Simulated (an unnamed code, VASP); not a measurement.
## TiO: VASP beside the unnamed code

```
Ti O
1.0
     4.98909    0.00000    0.00000
    -2.49454    4.32068    0.00000
     0.00000    0.00000    2.87331
Ti O
3 3
Direct
  0.66667 0.33333 0.50000
  0.33333 0.66667 0.50000
  0.00000 0.00000 0.00000
  0.60556 0.60556 0.00000
  0.39444 0.00000 0.00000
  0.00000 0.39444 0.00000
```

Alike in both runs: task single point; functional PBEsol; k mesh 12 × 12 × 12; occupations fermi-dirac, width 0.02 eV; no spin polarisation.

|  | VASP | unnamed code |
| --- | --- | --- |
| version | VASP 6.6.1 | unnamed code |
| potentials or method | VASP PAW PBE potentials, release 64 (Ti_sv, O) | scalar-relativistic, plane waves, PAW |
| plane-wave cutoff (eV) | 520 | 420 |
| valence electrons in the cell | 54 | 54 |

|  | VASP | unnamed code | unnamed code less VASP |
| --- | --- | --- | --- |
| gap on the k mesh at the Fermi level (eV) | none | none | - |
| pressure (GPa) | -5.1 | -5.8 | -0.71 |
| traceless stress, the component that is largest in VASP (GPa) | -1.38 | -1.32 | +0.056 |
| rms of the force components (eV/Å) | 0.007 | 0.012 | +0.0046 |

VASP's potentials were made for PBE, not for PBEsol. Atom by atom the forces differ by 0.005 eV/Å (rms over components). A gap of «none» marks a metal or a gap that the smearing closes.

How long it took:

- unnamed code: 40 s of wall time on 1 thread of an Intel Xeon at 2.5 GHz (Skylake/Cascade Lake), started by `dft run input.yaml --threads 1 --pin off --max-ram 2560MiB --backend cpu --events-out ev --progress --plain --runs-dir out`.

Each run was timed once on a shared host, so it is rough. A run may also have computed things that aren't shown. The unnamed code was a development build.
